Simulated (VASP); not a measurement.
Here is a VASP 6.6.1 calculation.

File INCAR:

```
ALGO     = Normal         # electronic algorithm
DIPOL    = 0.5 0.5 0.282
EDIFF    = 1E-6           # SCF threshold, eV
ENCUT    = 520            # plane-wave cutoff, eV
GGA      = PE             # functional
GGA_COMPAT= F            
IDIPOL   = 3            
ISIF     = 2              # what is computed and relaxed
ISMEAR   = 0              # smearing method
IVDW     = 12             # dispersion correction
LASPH    = T              # aspherical terms in the spheres
LCHARG   = T              # write CHGCAR
LDIPOL   = T            
LELF     = T              # ELF
LREAL    = F              # projectors in reciprocal space
LVACPOTAV= T            
LVHAR    = T            
LWAVE    = F              # write WAVECAR
NBANDS   = 28             # bands
NELM     = 120            # most SCF steps
NELMDL   = -8           
PREC     = Accurate       # precision mode
SIGMA    = 0.03           # smearing width, eV
```

KPOINTS

```
k-points
0
Gamma
  12 12 1
```

POSCAR

```
Zr2CO2
1.0
    3.2909788108      0.0000000000      0.0000000000
   -1.6454894054      2.8500712535      0.0000000000
    0.0000000000      0.0000000000     33.0000000016
O Zr C
2 2 1
Direct
    0.6666666667      0.3333333333      0.2115446760
    0.3333333333      0.6666666667      0.3520916876
    0.3333333333      0.6666666667      0.2395614573
    0.6666666667      0.3333333333      0.3240749063
    0.0000000000      0.0000000000      0.2818181818
```

Potentials or basis: VASP PAW PBE potentials, release 64 (O, Zr_sv, C).

The run is started by

```bash
$ cat potpaw_PBE.64/O/POTCAR potpaw_PBE.64/Zr_sv/POTCAR potpaw_PBE.64/C/POTCAR > POTCAR
$ mpirun -np 1 vasp_std > vasp.out
```

**Question.** Predict the dispersion energy per atom.

**Answer.** -0.211 eV.

**Question.** Predict the largest force.

**Answer.** 0.025 eV/Å.

**Question.** Predict the band gap on the k mesh.

**Answer.** 0.95 eV (least direct gap 1.86 eV).

Forces in eV/Å, atoms in the order of the input:
```
O    0.000  0.000 -0.025
O    0.000  0.000  0.025
Zr   0.000  0.000  0.006
Zr   0.000  0.000 -0.006
C    0.000  0.000  0.000
```

Run time: the PBE+D3(BJ) single point behind this (5 atoms in its input) needed 9.4 min of wall time on one MPI rank of Intel Xeon 8481C. The host was shared with other jobs.
